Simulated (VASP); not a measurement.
Wanted: the native input for a VASP 6.6.1 run.

- Task: relaxation of cell and atoms
- Functional: PBE
- Dispersion: D3(BJ)
- Potentials or basis: VASP PAW PBE potentials, release 64 (Ti_sv, Te)
- Cutoff: 600 eV
- k mesh: 15 × 15 × 8
- Occupations: fermi-dirac, width 0.15 eV
- Spin: no spin polarisation
- Dipole correction: no
- Further INCAR settings: ALGO = Normal; EDIFF = 1e-06; IBRION = 2; EDIFFG = -0.001; NSW = 80; ISIF = 3

The structure of TiTe2 lies in POSCAR:

```
TiTe2
1.0
    3.6969231748      0.0000000000      0.0000000000
   -1.8484615874      3.2016293852      0.0000000000
    0.0000000000      0.0000000000      6.3839779850
Ti Te
1 2
Direct
    0.0000000000      0.0000000000      0.0000000000
    0.6666666667      0.3333333333      0.2710897895
    0.3333333333      0.6666666667      0.7289102105
```

One way to write it, as run:

INCAR

```
SYSTEM = TiTe2
ALGO = Normal ; EDIFF = 1E-6
EDIFFG = -0.001 ; ENCUT = 600
GGA = PE ; IBRION = 2
ISIF = 3 ; ISMEAR = -1
IVDW = 12 ; LASPH = .True.
LCHARG = .False. ; LREAL = .False.
LWAVE = .False. ; NELM = 80
NSW = 80 ; PREC = Accurate
SIGMA = 0.15
```

KPOINTS

```
k-points
0
Gamma
  15 15 8
  0 0 0
```

Potentials or basis: VASP PAW PBE potentials, release 64 (Ti_sv, Te).

Command:

```console
$ cat potpaw_PBE.64/Ti_sv/POTCAR potpaw_PBE.64/Te/POTCAR > POTCAR
$ mpirun -np 1 vasp_std > vasp.out
```

It gave:

The relaxed volume is 25.18 Å³/atom, the relaxed cell is a = 3.696 Å, b = 3.696 Å, c = 6.384 Å, α = 90.00°, β = 90.00°, γ = 120.00° and the space group after relaxing (to 0.1 Å) is P-3m1 (No. 164). The energy gained by relaxing is 0.0 meV/atom, the ionic steps are 46 and the pressure after relaxing is 0.0 GPa. The band gap on the k mesh is zero (bands 12 and 13 overlap by 0.81 eV) and the dispersion energy per atom is -0.523 eV.

Caveat: spin-orbit coupling is left out, which moves the levels of the heavy elements.

Run time: 21 min on 1 thread of AMD EPYC 9R45 96-Core Processor (Zen 5), on a shared host, peak memory 0.44 GiB.
